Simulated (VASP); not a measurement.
# Ti2SnTe3 (P-6m2) in VASP: relaxation of cell and atoms with PBE

Aim: the relaxation of cell and atoms of Ti2SnTe3 with PBE.

Everything below comes from runs of VASP 6.6.1. Logs are shortened: lines on timing, memory, paths and dates and some standing lists are left out, and cuts for length are marked.

**1. The cell of the first run**

The structure is hexagonal, space group P-6m2 (No. 187). The conventional cell has a = 5.261 Å, b = 5.261 Å, c = 6.337 Å, α = 90.00°, β = 90.00°, γ = 120.00°. Within 3.4 Å of Ti (site symmetry 3m) lie 1 Ti at 2.60 Å and 3 Sn at 3.30 Å and 3 Te at 3.30 Å. Within 4.0 Å of Sn (site symmetry -6m2) lie 5 Te at 3.04 to 3.17 Å and 6 Ti at 3.30 Å. Te (site symmetry -6m2) has 3 Te at 3.04 Å and 2 Sn at 3.17 Å and 6 Ti at 3.57 Å within 4.0 Å. Within 4.0 Å of Te (site symmetry -6m2) lie 3 Sn at 3.04 Å and 2 Te at 3.17 Å and 6 Ti at 3.30 Å. Within 4.0 Å of Te (site symmetry -6m2) lie 5 Te at 3.04 to 3.17 Å and 6 Ti at 3.57 Å.

The cell was generated, and may not be a known phase.

**2. Relaxation of cell and atoms, PBE**

File INCAR:

```
SYSTEM = Ti2SnTe3
ALGO = Normal ; EDIFF = 1E-6
EDIFFG = -0.01 ; ENCUT = 600
GGA = PE ; IBRION = 2
ISIF = 3 ; ISMEAR = 0
LASPH = .True. ; LCHARG = .False.
LREAL = .False. ; LWAVE = .False.
NELM = 60 ; NSW = 100
PREC = Accurate ; SIGMA = 0.1
```

File KPOINTS:

```
k-points
0
Gamma
  12 12 6
  0 0 0
```

File POSCAR:

```
Ti2SnTe3
1.0
    5.2605346572      0.0000000000      0.0000000000
   -2.6302673286      4.5557566507      0.0000000000
    0.0000000000      0.0000000000      6.3368788108
Ti Sn Te
2 1 3
Direct
    0.0000000000      0.0000000000      0.2051845389
    0.0000000000      0.0000000000      0.7948154611
    0.3333333333      0.6666666667      0.0000000000
    0.3333333333      0.6666666667      0.5000000000
    0.6666666667      0.3333333333      0.0000000000
    0.6666666667      0.3333333333      0.5000000000
```

Potentials or basis: VASP PAW PBE potentials, release 64 (Ti_sv, Sn_d, Te).

On the command line:

```sh
> cat potpaw_PBE.64/Ti_sv/POTCAR potpaw_PBE.64/Sn_d/POTCAR potpaw_PBE.64/Te/POTCAR > POTCAR
> mpirun -np 1 vasp_std > vasp.out
```

OUTCAR:

```text
SYSTEM = Ti2SnTe3
   EDIFF = 1E-6
   EDIFFG = -0.01
   ENCUT = 600
   GGA = PE
   IBRION = 2
   ISIF = 3
   ISMEAR = 0
   LASPH = .True.
   LREAL = .False.
   NELM = 60
   NSW = 100
   PREC = Accurate

 ion  position               nearest neighbor table
   1  0.000  0.000  0.205-   2 2.60   3 3.30   3 3.30   3 3.30
   2  0.000  0.000  0.795-   1 2.60   3 3.30   3 3.30   3 3.30
   3  0.333  0.667  0.000-   5 3.04   5 3.04   5 3.04   4 3.17   4 3.17   1 3.30   2 3.30   2 3.30
                             1 3.30   2 3.30   1 3.30
   4  0.333  0.667  0.500-   6 3.04   6 3.04   6 3.04   3 3.17   3 3.17
   5  0.667  0.333  0.000-   3 3.04   3 3.04   3 3.04   6 3.17   6 3.17
   6  0.667  0.333  0.500-   4 3.04   4 3.04   4 3.04   5 3.17   5 3.17

  LATTYP: Found a hexagonal cell.
 ALAT       =     5.2605346572
 C/A-ratio  =     1.2046073686

  Lattice vectors:

 A1 = (   5.2605346572,   0.0000000000,   0.0000000000)
 A2 = (  -2.6302673286,   4.5557566507,   0.0000000000)
 A3 = (   0.0000000000,   0.0000000000,   6.3368788108)

Analysis of symmetry for initial positions (statically):
=====================================================================
 Subroutine PRICEL returns:
 Original cell was already a primitive cell.

 Routine SETGRP: Setting up the symmetry group for a
 hexagonal supercell.

 Subroutine GETGRP returns: Found 12 space group operations
 (whereof 12 operations were pure point group operations)
 out of a pool of 24 trial point group operations.

The static configuration has the point symmetry D_3h.

Analysis of symmetry for dynamics (positions and initial velocities):
=====================================================================
 Subroutine PRICEL returns:
 Original cell was already a primitive cell.

 Routine SETGRP: Setting up the symmetry group for a
 hexagonal supercell.

 Subroutine GETGRP returns: Found 12 space group operations
 (whereof 12 operations were pure point group operations)
 out of a pool of 24 trial point group operations.

The dynamic configuration has the point symmetry D_3h.

 Subroutine INISYM returns: Found 12 space group operations
 (whereof 12 operations are pure point group operations),
 and found     1 'primitive' translations

----------------------------------------------------------------------------------------

                                     Primitive cell

  volume of cell :     151.8678

  direct lattice vectors                    reciprocal lattice vectors
     5.260534657  0.000000000  0.000000000     0.190094746  0.109751253  0.000000000
    -2.630267329  4.555756651  0.000000000     0.000000000  0.219502506  0.000000000
     0.000000000  0.000000000  6.336878811     0.000000000  0.000000000  0.157806395

  length of vectors
     5.260534657  5.260534657  6.336878811     0.219502506  0.219502506  0.157806395

  position of ions in fractional coordinates (direct lattice)
     0.000000000  0.000000000  0.205184539
     0.000000000  0.000000000  0.794815461
     0.333333333  0.666666667  0.000000000
     0.333333333  0.666666667  0.500000000
     0.666666667  0.333333333  0.000000000
     0.666666667  0.333333333  0.500000000

  ion indices of the primitive-cell ions
   primitive index   ion index
                 1           1
                 2           2
                 3           3
                 4           4
                 5           5
                 6           6

----------------------------------------------------------------------------------------

 KPOINTS: k-points

Automatic generation of k-mesh.
 Grid dimensions read from file:
 generate k-points for:   12   12    6

 Generating k-lattice:

  Cartesian coordinates                     Fractional coordinates (reciprocal lattice)
     0.015841229  0.009145938  0.000000000     0.083333333  0.000000000  0.000000000
     0.000000000  0.018291875  0.000000000     0.000000000  0.083333333  0.000000000
     0.000000000  0.000000000  0.026301066     0.000000000  0.000000000  0.166666667

  Length of vectors
     0.018291875  0.018291875  0.026301066

  Shift w.r.t. Gamma in fractional coordinates (k-lattice)
     0.000000000  0.000000000  0.000000000

 Subroutine IBZKPT returns following result:
 ===========================================

 Found     76 irreducible k-points:

 Following reciprocal coordinates:
            Coordinates               Weight
  0.000000  0.000000  0.000000      1.000000
  0.083333  0.000000  0.000000      6.000000
  0.166667  0.000000  0.000000      6.000000
  0.250000  0.000000  0.000000      6.000000
  0.333333  0.000000  0.000000      6.000000
  0.416667  0.000000  0.000000      6.000000
[... 16 lines left out ...]
  0.250000  0.000000  0.166667     12.000000
  0.333333  0.000000  0.166667     12.000000
 [... further k-points ...]
   k-points           NKPTS =     76   k-points in BZ     NKDIM =     76   number of bands    NBANDS=     33
   number of dos      NEDOS =    301   number of ions     NIONS =      6
   total plane-waves  NPLWV =  95256
   dimension x,y,z NGX =    42 NGY =   42 NGZ =   54
   dimension x,y,z NGXF=    84 NGYF=   84 NGZF=  108
   ions per type =               2   1   3
   NGX,Y,Z   is equivalent  to a cutoff of  13.27, 13.27, 14.17 a.u.
   NGXF,Y,Z  is equivalent  to a cutoff of  26.55, 26.55, 28.33 a.u.
 SYSTEM =  Ti2SnTe3
   PREC   = accura    normal or accurate (medium, high low for compatibility)
   ISTART =      0    job   : 0-new  1-cont  2-samecut
   ICHARG =      2    charge: 1-file 2-atom 10-const
   ISPIN  =      1    spin polarized calculation?
   LNONCOLLINEAR =      F non collinear calculations
   LSORBIT =      F    spin-orbit coupling
   LASPH  =      T    aspherical Exc in radial PAW
   ENCUT  =  600.0 eV  44.10 Ry    6.64 a.u.  10.51 10.51 12.66*2*pi/ulx,y,z
   NELM   =     60;   NELMIN=  2; NELMDL= -5     # of ELM steps
   EDIFF  = 0.1E-05   stopping-criterion for ELM
   LREAL  =      F    real-space projection
   EDIFFG = -.1E-01   stopping-criterion for IOM
   NSW    =    100    number of steps for IOM
   IBRION =      2    ionic relax: 0-MD 1-quasi-New 2-CG
   NFREE  =      1    steps in history (QN), initial steepest desc. (CG)
   ISIF   =      3    stress and relaxation
   ISYM   =      2    0-nonsym 1-usesym 2-fastsym
   POTIM  = 0.5000    time-step for ionic-motion
   TEBEG  =    0.0;   TEEND  =   0.0 temperature during run
   PSTRESS=    0.0 pullay stress
   NELECT =      56.0000    total number of electrons
   NUPDOWN=      -1.0000    fix difference up-down
   EMIN   =  10.00;   EMAX   =-10.00  energy-range for DOS
   EFERMI =   0.00;   METHOD = LEGACY
   ISMEAR =     0;   SIGMA  =   0.10  broadening in eV -4-tet -1-fermi 0-gaus
   EFERMI_NEDOS =   21; number of points for ismear=-14 and -15
   IALGO  =     38    algorithm
   IMIX   =      4    mixing-type and parameters
     AMIX     =   0.40;   BMIX     =  1.00
     AMIX_MAG =   1.60;   BMIX_MAG =  1.00
  volume/ion in A,a.u.               =      25.31       170.81
  Fermi-wavevector in a.u.,A,eV,Ry     =   1.173948  2.218440 18.750926  1.378154
  Thomas-Fermi vector in A             =   2.310353
   LORBIT       =      0    0 simple, 1 ext, 2 COOP (PROOUT), +10 PAW based schemes
   GGA     = PE    functional components
   LHFCALC =     F    Hartree Fock is set to
   AEXX    =    0.0000 exact exchange contribution
   IVDW    =     0    specifies the selected vdW correction
   LEPSILON=     F    determine dielectric tensor
   LRPA    =     F    only Hartree local field effects (RPA)
 conjugate gradient relaxation of ions
 non-spin polarized calculation
 Gauss-broadening in eV      SIGMA  =   0.10
  energy-cutoff  :      600.00
  volume of cell :      151.87
 maximum number of plane-waves:      5125
   NGX = 21   NGY = 21   NGZ = 25

--------------------------------------- Ionic step        1  -------------------------------------------

 number of electron      56.0000010 magnetization

 Free energy of the ion-electron system (eV)
  ---------------------------------------------------
  ext. energy  EPLUGINS =         0.00000000
  ---------------------------------------------------
  free energy    TOTEN  =       -26.93719293 eV

  energy without entropy =      -26.90347085  energy(sigma->0) =      -26.92033189

------------------------ aborting loop because EDIFF is reached ----------------------------------------

  FORCE on cell =-STRESS in cart. coord.  units (eV):
  Direction    XX          YY          ZZ          XY          YZ          ZX
  --------------------------------------------------------------------------------------
  -------------------------------------------------------------------------------------
  Total        1.4330830      1.4330830     -3.0605312      0.0000000      0.0000000      0.0000000
  in kB       15.1187587     15.1187587    -32.2880328      0.0000000      0.0000000      0.0000000
  external PRESSURE =      -0.6835051 kB  Pullay stress =       0.0000000 kB
[... 305 lines left out ...]
  energy  without entropy=      -26.9905520863  energy(sigma->0) =      -27.00516339

--------------------------------------- Ionic step        9  -------------------------------------------

 number of electron      56.0000000 magnetization

 Free energy of the ion-electron system (eV)
  ---------------------------------------------------
  ext. energy  EPLUGINS =         0.00000000
  ---------------------------------------------------
  free energy    TOTEN  =       -27.01978674 eV

  energy without entropy =      -26.99051273  energy(sigma->0) =      -27.00514974

 E-fermi :   8.4799     XC(G=0): -10.3204

 val. band max:        8.4798808216   @ k =   0.0833   0.0833   0.5000
 cond. band min:       8.4866398121   @ k =   0.4167   0.0000   0.1667
 fundamental gap:      0.0067589905
 Fermi energy:         8.4798979536

 k-point     1 :       0.0000    0.0000    0.0000
  band No.  band energies     occupation
      1     -49.0655      2.00000
      2     -49.0005      2.00000
      3     -25.4388      2.00000
      4     -25.4388      2.00000
      5     -25.3851      2.00000
      6     -25.3851      2.00000
[... 853 lines left out ...]
     32       9.3787      0.00000
     33       9.5666      0.00000

 [... further k-points ...]
[... 5 lines left out ...]
  --------------------------------------------------------------------------------------
  -------------------------------------------------------------------------------------
  Total        0.0410852      0.0410852      0.0243926      0.0000000     -0.0000000      0.0000000
  in kB        0.4361876      0.4361876      0.2589675      0.0000000     -0.0000000      0.0000000
  external PRESSURE =       0.3771142 kB  Pullay stress =       0.0000000 kB
[... 21 lines left out ...]
  FREE ENERGIE OF THE ION-ELECTRON SYSTEM (eV)
  ---------------------------------------------------
  free  energy   TOTEN  =       -27.0197867448 eV

  energy  without entropy=      -26.9905127254  energy(sigma->0) =      -27.00514974

 reached required accuracy - stopping structural energy minimisation
```

It took 1.7 h on 1 thread of Intel Xeon 8259CL, shared host; peak memory 0.66 GiB.

What came out:

```
Free energy                           : -27.0198 eV
Relaxed volume                        : 25.15 Å³/atom
Relaxed cell                          : a = 5.332 Å, b = 5.332 Å, c = 6.129 Å, α = 90.00°, β = 90.00°, γ = 120.00°
Space group after relaxing (to 0.1 Å) : P-6m2 (No. 187)
Energy gained by relaxing             : 13.8 meV/atom
Ionic steps                           : 9
Pressure after relaxing               : 0.0 GPa
Largest force after relaxing          : 0.010 eV/Å
Band gap on the k mesh                : zero (bands 28 and 29 overlap by 1.12 eV)
```

Forces on the atoms (eV/Å):
```
Ti   0.000  0.000  0.010
Ti   0.000  0.000 -0.010
Sn   0.000  0.000  0.000
Te   0.000  0.000  0.000
Te   0.000  0.000  0.000
Te   0.000  0.000  0.000
```

Step by step:
| step | energy change (eV) | largest force (eV/Å) | pressure (GPa) | volume (Å³) |
| --- | --- | --- | --- | --- |
| 1 | 0.0000 | 0.0034 | -0.07 | 151.87 |
| 2 | -0.0706 | 0.1874 | 0.26 | 151.56 |
| 3 | -0.0722 | 0.2170 | 0.33 | 151.51 |
| 4 | -0.0722 | 0.2222 | 0.34 | 151.50 |
| 5 | -0.0763 | 0.1291 | -0.22 | 152.69 |
| 6 | -0.0764 | 0.1130 | -0.32 | 152.91 |
| 7 | -0.0796 | 0.0788 | -0.24 | 152.30 |
| 8 | -0.0826 | 0.0138 | 0.04 | 151.01 |
| 9 | -0.0826 | 0.0095 | 0.04 | 150.91 |

Final structure:
```xyz
6
Lattice="5.3323 0.0000 0.0000 -2.6662 4.6179 0.0000 0.0000 0.0000 6.1286" Properties=species:S:1:pos:R:3 pbc="T T T"
Ti    0.0000    0.0000    1.3070
Ti    0.0000    0.0000    4.8216
Sn    0.0000    3.0786    0.0000
Te    0.0000    3.0786    3.0643
Te    2.6662    1.5393    6.1286
Te    2.6662    1.5393    3.0643
```

Caveat: spin-orbit coupling is left out, which moves the levels of the heavy elements.
